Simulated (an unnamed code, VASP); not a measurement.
**Two plane-wave programs on Hf2S**

```
CELL_PARAMETERS angstrom
3.34653 0.00000 0.00000
-1.67327 2.89818 0.00000
0.52489 0.00000 11.66424
ATOMIC_POSITIONS crystal
Hf 0.66048 0.33078 0.89855
Hf 0.32970 0.66922 0.39855
Hf 0.67030 0.33078 0.60145
Hf 0.33952 0.66922 0.10145
S 0.99847 0.99693 0.75000
S 0.00153 0.00307 0.25000
```

Change from the starting cell: shear of c along a, cell held, atoms relaxed: +4.5 %.

Alike in both runs: functional PBEsol; k mesh 12 × 12 × 4; occupations gaussian, width 0.1 eV; no spin polarisation.

The unnamed code relaxed the structure, and its values are those at the end. VASP's run is a single point on that final structure, the one shown.

|  | VASP | unnamed code |
| --- | --- | --- |
| version | VASP 6.6.1 | unnamed code |
| potentials or method | VASP PAW PBE potentials, release 64 (Hf_pv, S), cutoff 520 eV | scalar-relativistic, plane waves, PAW |
| valence electrons in the cell | 52 | 116 |

```tsv
	VASP	unnamed code	unnamed code less VASP
gap on the k mesh at the Fermi level (eV)	none	none	-
pressure (GPa)	-0.3	0.2	+0.43
rms of the force components (eV/Å)	0.005	0.003	-0.0026
```

VASP's potentials were made for PBE, not for PBEsol. A gap of «none» marks a metal or a gap that the smearing closes. VASP's potentials hold 52 valence electrons a cell and the unnamed code's 116, so a difference there can come from the potentials and not from the codes. The unnamed code's warnings: stress scf threshold loose.

Spin-orbit coupling is off throughout.

Cost of the runs:

- unnamed code: 117 s of wall time on 1 thread of an Intel Xeon 6975P-C (Granite Rapids), started by `dft run input.yaml --threads 1 --pin off --max-ram 2560MiB --backend cpu --events-out ev --progress --plain --runs-dir out`.

Each run was timed once on a shared host, so it is rough. The unnamed code's time covers its whole relaxation, of 3 steps. The unnamed code was a development build. These times show the scale of the cost.
